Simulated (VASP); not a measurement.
B13N12 (a cell with a defect): single point with PBEsol

B13N12 (a cell with a defect):

```
B N
1.0
     0.00000    3.60580    3.60580
     3.60580    0.00000    3.60580
     5.40869    5.40869    0.00000
B N
13 12
Direct
  0.98865 0.00393 0.00457
  0.97787 0.96684 0.68839
  0.50478 0.50260 0.33439
  0.99968 0.00397 0.33573
  0.48884 0.50023 0.01013
  0.50230 0.49450 0.67055
  0.99188 0.49402 0.01148
  0.50965 0.99160 0.33462
  0.97691 0.51170 0.68516
  0.49250 0.99815 0.00647
  0.94122 0.58256 0.32630
  0.50086 0.99648 0.67057
  0.08060 0.30971 0.51207
  0.12177 0.12467 0.08858
  0.12409 0.12860 0.74503
  0.60332 0.63900 0.42326
  0.15450 0.07958 0.42790
  0.62059 0.62566 0.08960
  0.61544 0.62969 0.75890
  0.11515 0.63075 0.08909
  0.63137 0.12538 0.42170
  0.12199 0.61266 0.76490
  0.62140 0.12985 0.08572
  0.13729 0.62789 0.41978
  0.61789 0.12008 0.75718
```

- Program: VASP 6.6.1
- Task: single point
- Functional: PBEsol
- Potentials or basis: VASP PAW PBE potentials, release 64 (B, N)
- Cutoff: 520 eV
- k mesh: 1 × 1 × 1, shifted
- Occupations: fermi-dirac, width 0.05 eV
- Spin: no spin polarisation
- Dipole correction: no
- Charge: 1
- Further INCAR settings: ALGO = Normal; EDIFF = 1e-06; NBANDS = 68; ISYM = 0; NELECT = 98.0

```
Largest force : 0.062 eV/Å
```

Forces in eV/Å, atoms in the order of the input:
```
B   -0.011 -0.002  0.018
B   -0.001  0.013  0.010
B   -0.003  0.000  0.000
B   -0.006  0.009  0.009
B    0.004 -0.004 -0.008
B    0.010 -0.004 -0.009
B    0.005  0.015  0.002
B    0.004 -0.006  0.027
B   -0.010  0.004  0.006
B    0.010  0.003 -0.001
B   -0.021 -0.024  0.031
B    0.010 -0.011 -0.009
B    0.021  0.058 -0.010
N   -0.001 -0.008 -0.003
N   -0.001  0.012 -0.014
N    0.005 -0.004 -0.017
N   -0.017 -0.028 -0.020
N   -0.002  0.002  0.002
N   -0.002 -0.002 -0.016
N   -0.008 -0.006 -0.005
N   -0.008 -0.015 -0.004
N   -0.008  0.017  0.004
N    0.004 -0.004 -0.006
N    0.014 -0.015  0.007
N    0.013 -0.001  0.005
```

Levels at points of the mesh, in eV from the Fermi level:
```
           k point  band 47  band 48  band 49  band 50  band 51  band 52
(0.25, 0.25, 0.25)    -4.40    -3.96    -1.22     1.42     1.77     2.58
```

Wall time 61 s on 1 thread of Intel(R) Xeon(R) Processor (Emerald Rapids), on a shared host, peak memory 0.27 GiB.

Caveat: the k points lie up to 1.51 Å⁻¹ apart, too coarse for converged energies, forces and pressures; the cell carries a net charge on a neutralising background, which shifts energy and pressure; the cell is charged against a uniform background, so pressure and absolute levels hang on convention; the PAW data sets were made with another functional, which shifts forces and pressure a little.
